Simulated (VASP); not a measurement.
BeZnTeSe:

```
Zn Te Be Se
1.0
     2.81669   -2.81669    0.00000
     0.00000    0.00000    5.63337
    -2.80415   -2.80415    0.00000
Zn Te Be Se
1 1 1 1
Direct
  0.99677 0.01557 0.00034
  0.00671 0.23593 0.52724
  0.49457 0.50689 0.50359
  0.53423 0.74597 0.01999
```

Base run:

| Quantity | Value |
| --- | --- |
| Program | VASP 6.6.1 |
| Functional | PBEsol |
| Potentials or basis | VASP PAW PBE potentials, release 64 (Zn, Te, Be, Se) |
| Cutoff | 520 eV |
| k mesh | 4 × 3 × 4 |
| Occupations | fermi-dirac, width 0.05 eV |
| Spin | no spin polarisation |

Its results: band gap on the k mesh 1.56 eV (least direct gap 1.79 eV); pressure 4.1 GPa; largest force 4.076 eV/Å.

Question: The run is repeated on the same cell with these changes: functional from PBEsol to revPBE. What comes out?

Answer: Band gap on the k mesh 1.76 eV (least direct gap 2.00 eV); pressure 8.2 GPa; largest force 4.408 eV/Å.

revPBE binds less tightly than PBEsol, so the same cell stands under more pressure.

Caveats: the cell stands under pressure; the PAW data sets were made with another functional, which shifts forces and pressure a little; spin-orbit coupling is left out, which moves the levels of the heavy elements.

A k mesh can miss the band edges.

Wall time of the runs with 4 atoms in the input: revPBE single point, 31 s; PBEsol single point, 48 s. They ran on one MPI rank of Intel Xeon 8481C. Launch command: `mpirun -np 1 vasp_std > vasp.out`. The times give a sense of scale, and aren't a controlled comparison. The hosts were shared with other jobs, which can slow a run.
